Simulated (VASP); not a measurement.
# WSe2: single point with r2SCAN+D3(BJ)

The system is WSe2, a slab with vacuum.

```xyz
6
Lattice="3.2999 0.0000 0.0000 1.6499 2.8578 0.0000 0.0000 0.0000 43.3336" Properties=species:S:1:pos:R:3 pbc="T T T"
Se    4.9498    2.8578   14.8245
Se    4.9498    2.8578   18.1508
Se    3.2999    1.9052   21.3823
Se    3.2999    1.9052   24.7091
W     1.6499    0.9526   16.4883
W     4.9498    2.8578   23.0458
```

```yaml
Program: VASP 6.6.1
Task: single point
Functional: r2SCAN
Dispersion: D3(BJ)
Potentials_or_basis: VASP PAW PBE potentials, release 64 (Se, W_sv)
Cutoff: 440 eV
k_mesh: 12 × 12 × 1
Occupations: gaussian, width 0.02 eV
Spin: no spin polarisation
Dipole_correction: yes
Further_INCAR_settings: ALGO = Normal; EDIFF = 1e-06; NBANDS = 35
```

| Item | Value |
| --- | --- |
| Largest force | 0.053 eV/Å |
| Band gap on the k mesh | 1.51 eV (least direct gap 1.64 eV) |
| Dispersion energy per atom | -0.174 eV |

Forces on the atoms (eV/Å):
```
Se   0.000  0.000 -0.053
Se   0.000  0.000  0.051
Se   0.000  0.000 -0.051
Se   0.000  0.000  0.053
W    0.000  0.000 -0.001
W    0.000  0.000  0.001
```

Levels at points of the mesh, in eV from the valence-band top:
| k point | band 22 | band 23 | band 24 | band 25 | band 26 | band 27 | band 28 | band 29 | band 30 | band 31 |
| --- | --- | --- | --- | --- | --- | --- | --- | --- | --- | --- |
| (0.00, 0.00, 0.00) | -1.54 | -1.49 | -1.49 | -0.63 | 0.00 | 2.92 | 2.92 | 2.99 | 2.99 | 3.11 |
| (0.50, 0.00, 0.00) | -2.29 | -1.29 | -1.25 | -1.18 | -1.16 | 2.37 | 2.42 | 2.72 | 2.83 | 3.75 |

Wall time 12 min on 1 thread of Oxide Virtual Turin-like Processor, with other jobs on the host, peak memory 0.52 GiB.

Caveat: the PAW data sets were made with another functional, which shifts forces and pressure a little; spin-orbit coupling is left out, which moves the levels of the heavy elements.
